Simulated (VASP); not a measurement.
Write the native input for VASP 6.6.1 that does the following.

```
Task                   : single point
Functional             : PBE
Potentials or basis    : VASP PAW PBE potentials, release 64 (Bi_d, Se)
Cutoff                 : 520 eV
k mesh                 : 8 × 8 × 8
Occupations            : fermi-dirac, width 0.02 eV
Spin                   : no spin polarisation
Dipole correction      : no
Further INCAR settings : ALGO = Normal; EDIFF = 1e-07; NBANDS = 32
```

The structure of Bi2Se3 lies in POSCAR:

```
Bi2Se3
1.0
    2.0090480620      1.1599244394      9.4616867301
   -2.0090480620      1.1599244394      9.4616867301
    0.0000000000     -2.3198488788      9.4616867301
Bi Se
2 3
Direct
    0.4011999495      0.4011999495      0.4011999495
    0.5988000505      0.5988000505      0.5988000505
    0.2093577608      0.2093577608      0.2093577608
    0.7906422392      0.7906422392      0.7906422392
    0.0000000000      0.0000000000      0.0000000000
```

This cell differs from its parent crystal: strain -3.0%.

The input as run:

INCAR

```
  PREC = Accurate
  ENCUT = 520
  EDIFF = 1E-7
  ISMEAR = -1
  SIGMA = 0.02
  LREAL = False
  LASPH = True
  NELM = 60
  ALGO = Normal
  ISIF = 2
  LWAVE = False
  LCHARG = False
  GGA = PE
  NBANDS = 32
```

KPOINTS

```
regular mesh
0
Gamma
  8 8 8
```

Potentials or basis: VASP PAW PBE potentials, release 64 (Bi_d, Se).

Run with:

```sh
$ cat potpaw_PBE.64/Bi_d/POTCAR potpaw_PBE.64/Se/POTCAR > POTCAR
$ mpirun -np 1 vasp_std > vasp.out
```

Results of the run:

```
Pressure               : 6.8 GPa
Largest force          : 0.270 eV/Å
Band gap on the k mesh : 0.15 eV
```

Caveat: the cell differs from its parent crystal (strain -3.0%); the cell stands under pressure; spin-orbit coupling is left out, which moves the levels of the heavy elements.

Wall time 26 min on 1 thread of Intel(R) Xeon(R) Platinum 8488C (Sapphire Rapids) (shared host), peak memory 0.82 GiB.
